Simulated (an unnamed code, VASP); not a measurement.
## CaO in VASP and in the unnamed code

File POSCAR:

```
CaO
1.0
    0.0000000000      2.3975501144      2.3975501144
    2.3975501144      0.0000000000      2.3975501144
    2.3975501144      2.3975501144      0.0000000000
Ca O
1 1
Direct
    0.0000000000      0.0000000000      0.0000000000
    0.5000000000      0.5000000000      0.5000000000
```

Contents of INCAR.step1:

```
  PREC = Accurate
  ENCUT = 520
  EDIFF = 1E-5
  ISMEAR = 0
  SIGMA = 0.01
  LREAL = F
  LASPH = T
  NELM = 100
  ALGO = Normal
  ISIF = 2
  LWAVE = T
  LCHARG = F
  NBANDS = 15
  GGA = PE
```

Contents of INCAR.step2:

```
  PREC = Accurate
  ENCUT = 520
  EDIFF = 1E-6
  ISMEAR = 0
  SIGMA = 0.01
  LREAL = F
  LASPH = T
  NELM = 100
  ALGO = Normal
  ISIF = 2
  LWAVE = F
  LCHARG = F
  GGA = PE
  LHFCALC = T
  HFSCREEN = 0.2079
  PRECFOCK = Normal
  NBANDS = 15
  ISTART = 1
```

The input KPOINTS:

```
Automatic mesh
0
Gamma
  6 6 6
```

Input for the unnamed code:

```yaml
crystal:
  lattice:
    - [0.0, 2.3975501144, 2.3975501144]
    - [2.3975501144, 0.0, 2.3975501144]
    - [2.3975501144, 2.3975501144, 0.0]
  atoms:
    - { symbol: Ca, position: [0.0, 0.0, 0.0] }
    - { symbol: O, position: [0.5, 0.5, 0.5] }
kpoints:
  mp_grid: { grid: [6, 6, 6] }
  band_path:
    path:
      - [0.0, 0.0, 0.0]
      - [0.5, 0.0, 0.5]
      - [0.625, 0.25, 0.625]
      - [0.375, 0.375, 0.75]
      - [0.5, 0.5, 0.5]
      - [0.5, 0.25, 0.75]
      - [0.0, 0.5, 0.5]
    npoints: 1
hamiltonian:
  xc: hse06
scf:
  occupations: { method: fixed }
  n_extra_bands: 4
output:
  forces: true
  stress: true
  eigenvalues: true
  write_density: true
  write_potential: true
  elf: true
  volumetric_format: npy
```

Alike in both runs: task single point; functional HSE06; k mesh 6 × 6 × 6; no spin polarisation.

```csv
,VASP,unnamed code
version,VASP 6.6.1,unnamed code
potentials or method,"VASP PAW PBE potentials, release 64 (Ca_sv, O)","plane waves, PAW"
plane-wave cutoff (eV),520,420
occupations,"gaussian, width 0.01 eV",fixed
valence electrons in the cell,16,16
```

```csv
,VASP,unnamed code,unnamed code less VASP
gap on the k mesh at the Fermi level (eV),5.29,5.31,+0.018
pressure (GPa),1.0,0.2,-0.74
```

The unnamed code's warnings: stress exchange threshold loose, stress scf threshold loose.

Cost of the runs:

|  | VASP | unnamed code |
| --- | --- | --- |
| wall time | not given | 7.6 s |
| run on | 1 core | 4 threads |
| processor | AMD EPYC 9R45 (Zen 5) | Arm Neoverse V2 |
| launch command | `mpirun -np 1 vasp_std > vasp.out` | `dft run input.yaml --threads 4 --pin off --max-ram 7372MiB --backend cpu --events-out ev --progress --plain --runs-dir out` |

Each time is that of a single run on a host shared with other jobs, which can slow it. A time includes anything else that the run computed. The unnamed code was a development build.
